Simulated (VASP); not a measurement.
Crystal: Zr3Cd.

```xyz
4
Lattice="4.4600 0.0000 0.0000 0.0000 4.4600 0.0000 0.0000 0.0000 4.4600" Properties=species:S:1:pos:R:3 pbc="T T T"
Cd    0.0000    0.0000    0.0000
Zr    0.0000    2.2300    2.2300
Zr    2.2300    0.0000    2.2300
Zr    2.2300    2.2300    0.0000
```

- Program: VASP 6.6.1
- Task: relaxation of cell and atoms
- Functional: PBEsol
- Potentials or basis: VASP PAW PBE potentials, release 64 (Cd, Zr_sv)
- Cutoff: 500 eV
- k mesh: 5 × 5 × 5
- Occupations: methfessel-paxton, width 0.05 eV
- Spin: no spin polarisation

At the start: pressure -4.2 GPa; volume 22.18 Å³/atom.

Where does the relaxation end?

Over 3 steps the energy falls by 13.9 meV/atom and the volume is 21.17 Å³/atom (-4.6 %); space group Pm-3m (No. 221, to 0.1 Å) before and after.

Step by step:
| step | energy change (eV) | largest force (eV/Å) | pressure (GPa) | volume (Å³) |
| --- | --- | --- | --- | --- |
| 1 | 0.0000 | 0.0000 | -4.22 | 88.72 |
| 2 | -0.0152 | 0.0000 | 4.19 | 81.43 |
| 3 | -0.0556 | 0.0000 | -0.02 | 84.66 |

Final structure:
```
Cd Zr
1.0
     4.39104    0.00000    0.00000
     0.00000    4.39104    0.00000
     0.00000    0.00000    4.39104
Cd Zr
1 3
Direct
  0.00000 0.00000 0.00000
  0.00000 0.50000 0.50000
  0.50000 0.00000 0.50000
  0.50000 0.50000 0.00000
```

Caveat: the PAW data sets were made with another functional, which shifts forces and pressure a little.

The PBEsol cell relaxation behind this (4 atoms in its input) needed 39 s of wall time on one MPI rank of Intel Xeon 8481C. The command was `mpirun -np 1 vasp_std > vasp.out`. The host was shared with other jobs, which can slow a run.
